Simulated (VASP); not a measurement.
A run of VASP 6.6.1:

The input INCAR:

```
SYSTEM = Ti3O7F
PREC = Accurate
ENCUT = 520
EDIFF = 1E-6
ISMEAR = -1
SIGMA = 0.05
LREAL = .False.
LASPH = .True.
NELM = 120
ALGO = Normal
ISIF = 2
LWAVE = .False.
LCHARG = .True.
GGA = PS
LELF = .True.
LVHAR = .True.
NELECT = 84.0
NBANDS = 54
GGA_COMPAT = .False.
```

Contents of KPOINTS:

```
Automatic mesh
0
Gamma
  2 2 1
  0 0 0
```

POSCAR

```
Ti3O7F
1.0
    4.5914140000      0.0000000000      0.0000000000
    0.0000000000      4.5914140000      0.0000000000
    0.0000000000      0.0000000000      5.8777420000
Ti O F
3 7 1
Direct
    0.9900290000      0.9912500000      0.0007320000
    0.9981860000      0.9928970000      0.4943490000
    0.5035580000      0.5021190000      0.7506630000
    0.2942330000      0.3031440000      0.9966730000
    0.6887290000      0.6964780000      0.0029520000
    0.7014620000      0.6936330000      0.5038490000
    0.1913120000      0.8029960000      0.2521550000
    0.1929240000      0.8021460000      0.7549680000
    0.8047380000      0.1956230000      0.2542430000
    0.8064560000      0.1898340000      0.7535780000
    0.2865050000      0.3083800000      0.4971560000
```

Potentials or basis: VASP PAW PBE potentials, release 64 (Ti_sv, O, F).

Run with:

```console
$ cat potpaw_PBE.64/Ti_sv/POTCAR potpaw_PBE.64/O/POTCAR potpaw_PBE.64/F/POTCAR > POTCAR
$ mpirun -np 1 vasp_std > vasp.out
```

Hardware: 1 thread of Intel Xeon 8481C, on a shared host.

Question: Estimate the wall time of this run.

Answer: Run time: 65 s on 1 thread of Intel Xeon 8481C, with other jobs on the host, peak memory 0.24 GiB. Counts: scf iterations 22, k points 4.
